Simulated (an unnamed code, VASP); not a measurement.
## HfSi2 in VASP and in the unnamed code

```
CELL_PARAMETERS angstrom
3.65000 0.00000 -7.27220
7.30000 0.00000 3.63610
1.82500 -7.17250 -3.63610
ATOMIC_POSITIONS crystal
Hf 0.40470 0.35000 0.79061
Hf 0.00470 0.55000 0.79061
Hf 0.60470 0.75000 0.79061
Hf 0.20470 0.95000 0.79061
Hf 0.80470 0.15000 0.79061
Hf 0.39530 0.25000 0.20939
Hf 0.99530 0.45000 0.20939
Hf 0.59530 0.65000 0.20939
Hf 0.19530 0.85000 0.20939
Hf 0.79530 0.05000 0.20939
Si 0.74482 0.35000 0.11036
Si 0.34482 0.55000 0.11036
Si 0.94482 0.75000 0.11036
Si 0.54482 0.95000 0.11036
Si 0.14482 0.15000 0.11036
Si 0.05518 0.25000 0.88964
Si 0.65518 0.45000 0.88964
Si 0.25518 0.65000 0.88964
Si 0.85518 0.85000 0.88964
Si 0.45518 0.05000 0.88964
Si 0.04978 0.35000 0.50044
Si 0.64978 0.55000 0.50044
Si 0.24978 0.75000 0.50044
Si 0.84978 0.95000 0.50044
Si 0.44978 0.15000 0.50044
Si 0.75022 0.25000 0.49956
Si 0.35022 0.45000 0.49956
Si 0.95022 0.65000 0.49956
Si 0.55022 0.85000 0.49956
Si 0.15022 0.05000 0.49956
```

Alike in both runs: task single point; functional PBEsol; k mesh 4 × 3 × 4; occupations gaussian, width 0.1 eV; no spin polarisation.

|  | VASP | unnamed code |
| --- | --- | --- |
| version | VASP 6.6.1 | unnamed code |
| potentials or method | VASP PAW PBE potentials, release 64 (Hf_pv, Si) | scalar-relativistic, plane waves, PAW |
| plane-wave cutoff (eV) | 500 | 420 |
| valence electrons in the cell | 180 | 340 |

The unnamed code gave:

* gap on the k mesh at the Fermi level (eV): none
* pressure (GPa): 0.1
* traceless stress, the component that is largest in VASP (GPa): 0.08
* rms of the force components (eV/Å): 0.013

**Question.** Which values does VASP return?

**Answer.** gap on the k mesh at the Fermi level (eV): none; pressure (GPa): 0.4; traceless stress, the component that is largest in VASP (GPa): 0.06; rms of the force components (eV/Å): 0.019.

VASP's potentials were made for PBE, not for PBEsol. Atom by atom the forces differ by 0.007 eV/Å (rms over components). A gap of «none» marks a metal or a gap that the smearing closes. The functional is the same, so the differences come from potentials, cutoffs and numerics. VASP's potentials hold 180 valence electrons a cell and the unnamed code's 340, so a difference there can come from the potentials and not from the codes.

Spin-orbit coupling is off throughout.

Run times:

- unnamed code: 28 s of wall time on 4 threads of a virtual AMD Turin (Zen 5), started by `dft run input.yaml --threads 4 --pin off --max-ram 10240MiB --backend cpu --events-out ev --progress --plain --runs-dir out`.

Each time is that of a single run on a host shared with other jobs, which can slow it. A time includes anything else that the run computed. The unnamed code was a development build. These times show the scale of the cost.
